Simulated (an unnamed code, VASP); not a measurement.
CdSe in VASP and in the unnamed code

Contents of POSCAR:

```
CdSe
1.0
    0.0000000000      2.6892810254      2.6892810254
    2.6892810254      0.0000000000      2.6892810254
    2.6892810254      2.6892810254      0.0000000000
Cd Se
1 1
Direct
    0.0000000000      0.0000000000      0.0000000000
    0.5000000000      0.5000000000      0.5000000000
```

The input INCAR.step1:

```
SYSTEM = CdSe
  PREC = Accurate
  ENCUT = 600
  ISMEAR = -1
  SIGMA = 0.05
  LREAL = .FALSE.
  LASPH = .TRUE.
  NELM = 100
  GGA = PE
  ALGO = Normal
  EDIFF = 1E-4
  LWAVE = .TRUE.
  LCHARG = .FALSE.
```

The input INCAR.step2:

```
SYSTEM = CdSe
  PREC = Accurate
  ENCUT = 600
  EDIFF = 1E-6
  ISMEAR = -1
  SIGMA = 0.05
  LREAL = .FALSE.
  LASPH = .TRUE.
  NELM = 100
  ALGO = Normal
  ISIF = 3
  LWAVE = .FALSE.
  LCHARG = .FALSE.
  METAGGA = R2SCAN
  LMIXTAU = .TRUE.
  IBRION = 2
  NSW = 60
  EDIFFG = -0.005
  ISTART = 1
```

The input KPOINTS:

```
regular mesh
0
G
  12 12 12
  0 0 0
```

Input for the unnamed code:

```yaml
crystal:
  lattice:
    - [0.0, 2.6892810254, 2.6892810254]
    - [2.6892810254, 0.0, 2.6892810254]
    - [2.6892810254, 2.6892810254, 0.0]
  atoms:
    - { symbol: Cd, position: [0.0, 0.0, 0.0] }
    - { symbol: Se, position: [0.5, 0.5, 0.5] }
kpoints:
  mp_grid: { grid: [12, 12, 12] }
scf:
  occupations: { method: fermi_dirac, width: 0.05 }
hamiltonian:
  xc: r2scan
  pseudopotentials: { kind: paw }
output:
  forces: true
  stress: true
relax:
  f_tol: 0.005
  max_steps: 40
  cell: {}
```

Alike in both runs: task relaxation of cell and atoms; functional r2SCAN; k mesh 12 × 12 × 12; occupations fermi-dirac, width 0.05 eV; no spin polarisation.

```csv
,VASP,unnamed code
version,VASP 6.6.1,unnamed code
potentials or method,"VASP PAW PBE potentials, release 64 (Cd, Se)","PAW with the unnamed code's default frozen-core files, scalar-relativistic"
plane-wave cutoff (eV),600,500
valence electrons in the cell,18,36
```

|  | VASP | unnamed code | unnamed code less VASP |
| --- | --- | --- | --- |
| relaxed volume (Å³/atom) | 23.09 | 22.97 | -0.121 |
| relaxed cell length with the largest relative difference (Å) | 4.027 | 4.020 | -0.0070 |

VASP's potentials were made for PBE, not for r2SCAN. VASP's potentials hold 18 valence electrons a cell and the unnamed code's 36, so a difference there can come from the potentials and not from the codes.

Noted on VASP's run: the volume moved by over 15 %.

Cost of the runs:

|  | VASP | unnamed code |
| --- | --- | --- |
| wall time | not given | 40 s |
| run on | 1 core | 1 thread |
| processor | Intel Xeon Platinum 8488C (Sapphire Rapids) | Arm Neoverse V2 |
| launch command | `mpirun -np 1 vasp_std > vasp.out` | `dft run input.yaml --threads 1 --pin off --max-ram 2048MiB --backend cpu --events-out ev --progress --plain --runs-dir out` |

Each run was timed once on a host shared with other jobs, which can slow it. The unnamed code's time covers its whole relaxation, of 7 steps. The unnamed code was a development build.
